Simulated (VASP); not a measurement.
Write the native input for VASP 6.6.1 that does the following.

```yaml
Task: relaxation of cell and atoms
Functional: PBE
Potentials_or_basis: VASP PAW PBE potentials, release 64 (Co, H)
Cutoff: 600 eV
k_mesh: 6 × 6 × 14
Occupations: gaussian, width 0.1 eV
Spin: no spin polarisation
Dipole_correction: no
Further_INCAR_settings: ALGO = Normal; EDIFF = 1e-07; IBRION = 2; EDIFFG = -0.01; NSW = 100; ISIF = 3
```

The structure of CoH4 lies in POSCAR:

```
CoH4
1.0
    4.8903074445      0.0000000000      0.0000000000
    0.0000000000      4.8903074445      0.0000000000
    0.0000000000      0.0000000000      2.2732426309
Co H
1 4
Direct
    0.5000000000      0.5000000000      0.5000000000
    0.6693896137      0.6693896137      0.0000000000
    0.3306103863      0.3306103863      0.0000000000
    0.3306103863      0.6693896137      0.0000000000
    0.6693896137      0.3306103863      0.0000000000
```

The cell was generated, and may not be a known phase.

These files were run (other wordings do the same):

INCAR

```
SYSTEM = CoH4
ALGO = Normal
EDIFF = 1E-7
EDIFFG = -0.01
ENCUT = 600
GGA = PE
IBRION = 2
ISIF = 3
ISMEAR = 0
LASPH = .TRUE.
LCHARG = .FALSE.
LREAL = .FALSE.
LWAVE = .FALSE.
NELM = 100
NSW = 100
PREC = Accurate
SIGMA = 0.1
```

KPOINTS

```
k-points
0
G
  6 6 14
  0 0 0
```

Potentials or basis: VASP PAW PBE potentials, release 64 (Co, H).

Run with:

```console
$ cat potpaw_PBE.64/Co/POTCAR potpaw_PBE.64/H/POTCAR > POTCAR
$ mpirun -np 1 vasp_std > vasp.out
```

Results of the run:

```
Relaxed volume                        : 10.86 Å³/atom
Relaxed cell                          : a = 4.889 Å, b = 4.889 Å, c = 2.272 Å, α = 90.00°, β = 90.00°, γ = 90.00°
Space group after relaxing (to 0.1 Å) : P4/mmm (No. 123)
Energy gained by relaxing             : 0.0 meV/atom
Ionic steps                           : 2
Pressure after relaxing               : 0.0 GPa
Band gap on the k mesh                : zero (an odd number of electrons rules out a gap without spin polarisation)
```

Caveat: the run has no spin polarisation.

Wall time 86 s on 1 thread of Intel Xeon 8259CL, on a shared host, peak memory 0.22 GiB.
